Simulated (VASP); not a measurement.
# B16As15 (a cell with a defect) in VASP: a series of runs

The runs below take B16As15 (a cell with a defect) through single point, with PBE.

Everything below comes from runs of VASP 6.6.1. Logs are shortened: lines on timing, memory, paths and dates and some standing lists are left out, and cuts for length are marked.

## 1. The cell of the first run

The cell holds a defect, 31 atoms: a = 8.330 Å, b = 8.330 Å, c = 8.330 Å, α = 109.47°, β = 109.47°, γ = 109.47°.

## 2. Single point, PBE

INCAR

```
SYSTEM = B16As15
ALGO = Normal
EDIFF = 1E-6
ENCUT = 420
GGA = PE
GGA_COMPAT = .FALSE.
ISIF = 2
ISMEAR = -1
LASPH = .TRUE.
LCHARG = .TRUE.
LELF = .TRUE.
LREAL = Auto
LVHAR = .TRUE.
LWAVE = .FALSE.
NBANDS = 82
NELECT = 120.0
NELM = 120
PREC = Accurate
SIGMA = 0.01
```

KPOINTS

```
k-points
0
G
  1 1 1
  0 0 0
```

POSCAR

```
B16As15
1.0
   -4.8093418000      4.8093418000     -4.8093418000
    4.8093418000      4.8093418000      4.8093418000
    4.8093418000     -4.8093418000     -4.8093418000
B As
16 15
Direct
    0.0042976187      0.0054312521      0.7550266877
    0.0069729334      0.2556128879      0.5057310382
    0.0043189752      0.5049727130      0.2555403236
    0.0123356886      0.7622824542      0.0123234666
    0.2500872391      0.0000343496      0.5001401431
    0.2500536536      0.2500426907      0.2500614482
    0.2554601472      0.5048764093      0.0042363565
    0.2555558705      0.7541885080      0.7550096023
    0.5001176596      0.0000686498      0.2500785081
    0.5057956056      0.2557129661      0.0069952102
    0.4841246838      0.4994995410      0.7495426615
    0.5056788788      0.7568583584      0.5056282413
    0.7549859399      0.0054356754      0.0042724961
    0.7495669003      0.2337370061      0.7495268276
    0.7495300942      0.4995207411      0.4839541065
    0.7549893737      0.7542114920      0.2554929706
   -0.0057718107     -0.0028115461     -0.0057388040
   -0.0035002945      0.2491344516      0.7461307418
   -0.0036400737      0.4959947012      0.4991558250
   -0.0057588058      0.7442158540      0.2472284636
    0.2473285551     -0.0027111015      0.7457085830
    0.2499464779      0.2464799116      0.4965515445
    0.2473873312      0.4956858141      0.2473484895
    0.2472825367      0.7441755245     -0.0057367540
    0.4965401117     -0.0000947708      0.4965347430
    0.4965113904      0.2465269775      0.2499121518
    0.4991207149      0.4959940281     -0.0036409437
    0.4991947833      0.7463575543      0.7460285764
    0.7457435126     -0.0026593138      0.2473537894
    0.7461295158      0.2491478055     -0.0035714201
    0.7460612058      0.7463666779      0.4991280738
```

Potentials or basis: VASP PAW PBE potentials, release 64 (B, As).

Run with:

```
> cat potpaw_PBE.64/B/POTCAR potpaw_PBE.64/As/POTCAR > POTCAR
> mpirun -np 1 vasp_gam > vasp.out
```

OUTCAR:

```text
SYSTEM = B16As15
   EDIFF = 1E-6
   ENCUT = 420
   GGA = PE
   ISIF = 2
   ISMEAR = -1
   LASPH = .TRUE.
   LREAL = Auto
   NELECT = 120.0
   NELM = 120
   PREC = Accurate

 ion  position               nearest neighbor table
   1  0.004  0.005  0.755-  17 2.04  21 2.07  18 2.08  31 2.15
   2  0.007  0.256  0.506-  18 2.05  19 2.05  22 2.08  29 2.16
   3  0.004  0.505  0.256-  20 2.05  23 2.07  19 2.08  30 2.15
   4  0.012  0.762  0.012-  20 2.06  17 2.06  24 2.06
   5  0.250  0.000  0.500-  21 2.06  22 2.06  25 2.06  20 2.12
   6  0.250  0.250  0.250-  23 2.06  26 2.06  22 2.06  17 2.12
   7  0.255  0.505  0.004-  24 2.05  23 2.07  27 2.08  18 2.15
   8  0.256  0.754  0.755-  24 2.05  21 2.07  28 2.08  19 2.15
   9  0.500  0.000  0.250-  29 2.06  25 2.06  26 2.06  24 2.12
  10  0.506  0.256  0.007-  30 2.05  27 2.05  26 2.08  21 2.16
  11  0.484  0.499  0.750-  27 2.03  28 2.03  22 2.06
  12  0.506  0.757  0.506-  31 2.05  28 2.05  25 2.08  23 2.16
  13  0.755  0.005  0.004-  17 2.04  29 2.07  30 2.08  28 2.15
  14  0.750  0.234  0.750-  30 2.03  18 2.03  25 2.06
  15  0.750  0.500  0.484-  19 2.03  31 2.03  26 2.06
  16  0.755  0.754  0.255-  20 2.04  29 2.07  31 2.08  27 2.15
  17  0.994  0.997  0.994-  13 2.04   1 2.04   4 2.06   6 2.12
  18  0.996  0.249  0.746-  14 2.03   2 2.05   1 2.08   7 2.15
  19  0.996  0.496  0.499-  15 2.03   2 2.05   3 2.08   8 2.15
  20  0.994  0.744  0.247-  16 2.04   3 2.05   4 2.06   5 2.12
  21  0.247  0.997  0.746-   5 2.06   1 2.07   8 2.07  10 2.16
[... 8 lines left out ...]
  30  0.746  0.249  0.996-  14 2.03  10 2.05  13 2.08   3 2.15
  31  0.746  0.746  0.499-  15 2.03  12 2.05  16 2.08   1 2.15

  LATTYP: Found a body centered cubic cell.
 ALAT       =     9.6186836000

  Lattice vectors:

 A1 = (  -4.8093418000,   4.8093418000,  -4.8093418000)
 A2 = (   4.8093418000,   4.8093418000,   4.8093418000)
 A3 = (   4.8093418000,  -4.8093418000,  -4.8093418000)

Analysis of symmetry for initial positions (statically):
=====================================================================
 Subroutine PRICEL returns:
 Original cell was already a primitive cell.

 Routine SETGRP: Setting up the symmetry group for a
 body centered cubic supercell.

 Subroutine GETGRP returns: Found  1 space group operations
 (whereof  1 operations were pure point group operations)
 out of a pool of 48 trial point group operations.

The static configuration has the point symmetry C_1 .

Analysis of symmetry for dynamics (positions and initial velocities):
=====================================================================
 Subroutine PRICEL returns:
 Original cell was already a primitive cell.

 Routine SETGRP: Setting up the symmetry group for a
 body centered cubic supercell.

 Subroutine GETGRP returns: Found  1 space group operations
 (whereof  1 operations were pure point group operations)
 out of a pool of 48 trial point group operations.

The dynamic configuration has the point symmetry C_1 .

 Subroutine INISYM returns: Found  1 space group operations
 (whereof  1 operations are pure point group operations),
 and found     1 'primitive' translations

----------------------------------------------------------------------------------------

                                     Primitive cell

  volume of cell :     444.9559

  direct lattice vectors                    reciprocal lattice vectors
    -4.809341800  4.809341800 -4.809341800     0.000000000  0.103964330 -0.103964330
     4.809341800  4.809341800  4.809341800     0.103964330  0.103964330  0.000000000
     4.809341800 -4.809341800 -4.809341800     0.103964330  0.000000000 -0.103964330

  length of vectors
     8.330024349  8.330024349  8.330024349     0.147027766  0.147027766  0.147027766

  position of ions in fractional coordinates (direct lattice)
     0.004297619  0.005431252  0.755026688
     0.006972933  0.255612888  0.505731038
     0.004318975  0.504972713  0.255540324
     0.012335689  0.762282454  0.012323467
     0.250087239  0.000034350  0.500140143
     0.250053654  0.250042691  0.250061448
[... 23 lines left out ...]
     0.746129516  0.249147806  0.996428580
     0.746061206  0.746366678  0.499128074

  ion indices of the primitive-cell ions
   primitive index   ion index
                 1           1
                 2           2
                 3           3
                 4           4
                 5           5
                 6           6
[... 23 lines left out ...]
                30          30
                31          31

----------------------------------------------------------------------------------------

 KPOINTS: k-points

Automatic generation of k-mesh.
 Grid dimensions read from file:
 generate k-points for:    1    1    1

 Generating k-lattice:

  Cartesian coordinates                     Fractional coordinates (reciprocal lattice)
     0.000000000  0.103964330 -0.103964330     1.000000000  0.000000000  0.000000000
     0.103964330  0.103964330  0.000000000     0.000000000  1.000000000  0.000000000
     0.103964330  0.000000000 -0.103964330     0.000000000  0.000000000  1.000000000

  Length of vectors
     0.147027766  0.147027766  0.147027766

  Shift w.r.t. Gamma in fractional coordinates (k-lattice)
     0.000000000  0.000000000  0.000000000

 Subroutine IBZKPT returns following result:
 ===========================================

 Found      1 irreducible k-points:

 Following reciprocal coordinates:
            Coordinates               Weight
  0.000000  0.000000  0.000000      1.000000
   k-points           NKPTS =      1   k-points in BZ     NKDIM =      1   number of bands    NBANDS=     82
   number of dos      NEDOS =    301   number of ions     NIONS =     31
   total plane-waves  NPLWV = 175616
   dimension x,y,z NGX =    56 NGY =   56 NGZ =   56
   dimension x,y,z NGXF=   112 NGYF=  112 NGZF=  112
   ions per type =              16  15
   NGX,Y,Z   is equivalent  to a cutoff of  11.18, 11.18, 11.18 a.u.
   NGXF,Y,Z  is equivalent  to a cutoff of  22.35, 22.35, 22.35 a.u.
 SYSTEM =  B16As15
   PREC   = accura    normal or accurate (medium, high low for compatibility)
   ISTART =      0    job   : 0-new  1-cont  2-samecut
   ICHARG =      2    charge: 1-file 2-atom 10-const
   ISPIN  =      1    spin polarized calculation?
   LNONCOLLINEAR =      F non collinear calculations
   LSORBIT =      F    spin-orbit coupling
   LASPH  =      T    aspherical Exc in radial PAW
   ENCUT  =  420.0 eV  30.87 Ry    5.56 a.u.  13.92 13.92 13.92*2*pi/ulx,y,z
   NELM   =    120;   NELMIN=  2; NELMDL= -5     # of ELM steps
   EDIFF  = 0.1E-05   stopping-criterion for ELM
   LREAL  =      T    real-space projection
   EDIFFG = 0.1E-04   stopping-criterion for IOM
   NSW    =      0    number of steps for IOM
   IBRION =     -1    ionic relax: 0-MD 1-quasi-New 2-CG
   NFREE  =      0    steps in history (QN), initial steepest desc. (CG)
   ISIF   =      2    stress and relaxation
   ISYM   =      2    0-nonsym 1-usesym 2-fastsym
   POTIM  = 0.5000    time-step for ionic-motion
   TEBEG  =    0.0;   TEEND  =   0.0 temperature during run
   PSTRESS=    0.0 pullay stress
   NELECT =     120.0000    total number of electrons
   NUPDOWN=      -1.0000    fix difference up-down
   EMIN   =  10.00;   EMAX   =-10.00  energy-range for DOS
   EFERMI =   0.00;   METHOD = LEGACY
   ISMEAR =    -1;   SIGMA  =   0.01  broadening in eV -4-tet -1-fermi 0-gaus
   EFERMI_NEDOS =   21; number of points for ismear=-14 and -15
   IALGO  =     38    algorithm
   IMIX   =      4    mixing-type and parameters
     AMIX     =   0.40;   BMIX     =  1.00
     AMIX_MAG =   1.60;   BMIX_MAG =  1.00
  volume/ion in A,a.u.               =      14.35        96.86
  Fermi-wavevector in a.u.,A,eV,Ry     =   1.057701  1.998765 15.221267  1.118732
  Thomas-Fermi vector in A             =   2.192984
   LORBIT       =      0    0 simple, 1 ext, 2 COOP (PROOUT), +10 PAW based schemes
   GGA     = PE    functional components
   LHFCALC =     F    Hartree Fock is set to
   AEXX    =    0.0000 exact exchange contribution
   IVDW    =     0    specifies the selected vdW correction
   LEPSILON=     F    determine dielectric tensor
   LRPA    =     F    only Hartree local field effects (RPA)
 non-spin polarized calculation
  energy-cutoff  :      420.00
  volume of cell :      444.96
 maximum number of plane-waves:      4343
 NGX is ok and might be reduce to    54
   NGX = 27   NGY = 27   NGZ = 27

 number of electron     120.0000001 magnetization

 Free energy of the ion-electron system (eV)
  ---------------------------------------------------
  ext. energy  EPLUGINS =         0.00000000
  ---------------------------------------------------
  free energy    TOTEN  =      -185.91740684 eV

  energy without entropy =     -185.91740684  energy(sigma->0) =     -185.91740684

 E-fermi :   4.9190     XC(G=0): -10.1831

 val. band max:        4.7150946033   @ k =   0.0000   0.0000   0.0000
 cond. band min:       5.1168488593   @ k =   0.0000   0.0000   0.0000
 fundamental gap:      0.4017542560
 Fermi energy:         4.9190230132

 k-point     1 :       0.0000    0.0000    0.0000
  band No.  band energies     occupation
      1      -9.6566      2.00000
      2      -7.3914      2.00000
      3      -7.3911      2.00000
      4      -7.3514      2.00000
      5      -7.3508      2.00000
      6      -7.3452      2.00000
[... 64 lines left out ...]
     71       8.5767      0.00000
     72       8.8238      0.00000
 [bands above 72 left out]

------------------------ aborting loop because EDIFF is reached ----------------------------------------

  FORCE on cell =-STRESS in cart. coord.  units (eV):
  Direction    XX          YY          ZZ          XY          YZ          ZX
  --------------------------------------------------------------------------------------
  -------------------------------------------------------------------------------------
  Total      -28.7631951    -28.7810266    -28.7413045     -4.6667182      4.6549609      4.6406164
  in kB     -103.5692396   -103.6334465   -103.4904170    -16.8037124     16.7613772     16.7097262
  external PRESSURE =    -103.5643677 kB  Pullay stress =       0.0000000 kB

 VOLUME and BASIS-vectors are now :
 -----------------------------------------------------------------------------
  energy-cutoff  :      420.00
  volume of cell :      444.96
      direct lattice vectors                 reciprocal lattice vectors
    -4.809341800  4.809341800 -4.809341800     0.000000000  0.103964330 -0.103964330
     4.809341800  4.809341800  4.809341800     0.103964330  0.103964330  0.000000000
     4.809341800 -4.809341800 -4.809341800     0.103964330  0.000000000 -0.103964330

 POSITION                                       TOTAL-FORCE (eV/Angst)
 -----------------------------------------------------------------------------------
      3.63663     -3.58439     -3.62573        -0.010235     -0.003381      0.013069
      3.62803     -1.16937     -1.23644        -0.008494     -0.003064      0.009197
      3.63680      1.22038      1.17883        -0.010852     -0.009852      0.004505
      3.66602      3.66614      3.54748        -0.010048     -0.007288      0.007578
      1.20276     -1.20242     -3.60793        -0.006596     -0.005189      0.005883
      1.20258      1.20250     -1.20268        -0.002782     -0.005027      0.004958
[... 23 lines left out ...]
      2.40201     -0.00554     -7.18232         0.010333      0.002762     -0.010134
      2.40195      4.77712     -2.39901         0.011902      0.010709     -0.008275
 -----------------------------------------------------------------------------------
    total drift:                                0.031837      0.029400     -0.025676

  FREE ENERGIE OF THE ION-ELECTRON SYSTEM (eV)
  ---------------------------------------------------
  free  energy   TOTEN  =      -185.9174068431 eV

  energy  without entropy=     -185.9174068409  energy(sigma->0) =     -185.91740684
```

Run time: 2.6 min. Hardware: 1 thread of Intel Xeon 8259CL, shared host; peak memory 0.39 GiB.

What came out:

```
Free energy   : -185.9174 eV
Largest force : 0.037 eV/Å
```

Forces in eV/Å, atoms in the order of the input:
```
B   -0.010 -0.003  0.013
B   -0.008 -0.003  0.009
B   -0.011 -0.010  0.005
B   -0.010 -0.007  0.008
B   -0.007 -0.005  0.006
B   -0.003 -0.005  0.005
B   -0.008 -0.008  0.001
B   -0.008 -0.002  0.014
B   -0.006 -0.005  0.004
B   -0.007 -0.015  0.010
B   -0.021  0.015 -0.013
B   -0.002 -0.006  0.011
B   -0.002 -0.010  0.012
B    0.020  0.019  0.025
B    0.016 -0.024 -0.017
B   -0.003 -0.008  0.013
As  -0.001  0.004 -0.021
As   0.003  0.007 -0.005
As   0.003  0.013 -0.015
As   0.000  0.016 -0.005
As   0.011  0.000 -0.021
As  -0.003 -0.002  0.006
As   0.015  0.009  0.001
As   0.021  0.002  0.002
As  -0.009 -0.008  0.002
As  -0.009 -0.005  0.002
As   0.009  0.011 -0.013
As   0.009  0.009 -0.008
As   0.000  0.008 -0.013
As   0.010  0.003 -0.010
As   0.012  0.011 -0.008
```

Caveat: the k points lie up to 0.92 Å⁻¹ apart; the cell carries a net charge on a neutralising background, which shifts energy and pressure; the cell is charged against a uniform background, so pressure and absolute levels hang on convention.

## 3. Single point, PBE

INCAR

```
  PREC = Accurate
  ENCUT = 420
  EDIFF = 1E-6
  ISMEAR = -1
  SIGMA = 0.01
  LREAL = Auto
  LASPH = T
  NELM = 120
  ALGO = Normal
  ISIF = 2
  LWAVE = F
  LCHARG = F
  GGA = PE
  NBANDS = 82
  NELECT = 120.0
  GGA_COMPAT = F
```

KPOINTS

```
regular mesh
0
Gamma
  1 1 1
```

POSCAR

```
B16As15
1.0
   -4.8093418000      4.8093418000     -4.8093418000
    4.8093418000      4.8093418000      4.8093418000
    4.8093418000     -4.8093418000     -4.8093418000
B As
16 15
Direct
   -0.0004054554     -0.0010030637      0.7340587059
    0.0051656619      0.2536082746      0.5055510368
    0.0050847274      0.5049045939      0.2543611608
   -0.0003597298      0.7336024657     -0.0003443903
    0.2544090973      0.0043656631      0.5055526677
    0.2621939600      0.2615334406      0.2621899187
    0.2543673135      0.5049120900      0.0050940423
    0.2570184705      0.7551606510      0.7558409720
    0.5055638417      0.0043953979      0.2543922816
    0.5055323928      0.2536115777      0.0051089873
    0.5001388541      0.4995071609      0.7502487975
    0.5002441466      0.7494960503      0.5002432623
    0.7340376269     -0.0010165039     -0.0004147495
    0.7557677537      0.2564208839      0.7557362828
    0.7502528916      0.4995050854      0.5001243911
    0.7558195931      0.7551564674      0.2570163426
   -0.2534194414     -0.5006346398     -0.2534141311
   -0.0038315008      0.2458368501      0.7492266397
   -0.0041196669      0.4966912006      0.4974316693
   -0.0038200999      0.7486026397      0.2465030136
    0.2464984540     -0.0045209491      0.7492357112
    0.2444330085      0.2436001853      0.4972826622
    0.2444061208      0.4967063555      0.2444110381
    0.2465329696      0.7486218307     -0.0037646602
    0.4975682166     -0.0048580618      0.4975551105
    0.4972855102      0.2436268278      0.2444212025
    0.4974560238      0.4967032950     -0.0041496188
    0.4999476766      0.7458766210      0.7466450566
    0.7492372311     -0.0045341682      0.2464966614
    0.7492249559      0.2458369643     -0.0038864471
    0.7466569167      0.7459186215      0.4999729019
```

Potentials or basis: VASP PAW PBE potentials, release 64 (B, As).

Run with:

```
> cat potpaw_PBE.64/B/POTCAR potpaw_PBE.64/As/POTCAR > POTCAR
> mpirun -np 1 vasp_gam > vasp.out
```

Run time: 2.4 min. Hardware: 1 thread of Intel Xeon 8259CL, shared host; peak memory 0.38 GiB.

The run converged. Its results:

| Quantity | Value |
| --- | --- |
| Free energy | -185.9174 eV |
| Largest force | 0.034 eV/Å |

Forces in eV/Å, atoms in the order of the input:
```
B    0.010 -0.023 -0.023
B   -0.001 -0.011  0.011
B   -0.005 -0.008  0.009
B    0.010  0.013  0.021
B   -0.009 -0.012 -0.003
B   -0.006 -0.007  0.004
B   -0.009 -0.003  0.008
B   -0.015 -0.008  0.005
B   -0.011 -0.010 -0.004
B   -0.010 -0.001  0.007
B   -0.012 -0.008  0.001
B   -0.006 -0.007  0.007
B   -0.023  0.012 -0.022
B   -0.006 -0.006  0.004
B   -0.006 -0.011 -0.001
B   -0.008 -0.016  0.004
As   0.001  0.005  0.004
As   0.017  0.011 -0.003
As   0.005  0.009 -0.010
As   0.006  0.005 -0.010
As   0.010  0.008 -0.004
As   0.010  0.013  0.007
As  -0.003 -0.002 -0.009
As   0.004  0.006 -0.005
As   0.012  0.012  0.006
As   0.012  0.012  0.007
As   0.013  0.001 -0.011
As  -0.001  0.004  0.006
As   0.010  0.013 -0.003
As   0.012  0.012 -0.006
As  -0.001 -0.004  0.004
```

Levels at points of the mesh, in eV from the Fermi level:
```
           k point  band 58  band 59  band 60  band 61  band 62  band 63
(0.00, 0.00, 0.00)    -0.58    -0.20    -0.20     0.20     1.87     1.87
```

Caveat: the k points lie up to 0.92 Å⁻¹ apart; the cell carries a net charge on a neutralising background, which shifts energy and pressure; the cell is charged against a uniform background, so pressure and absolute levels hang on convention.

(Part 1 of 2 ends here.)
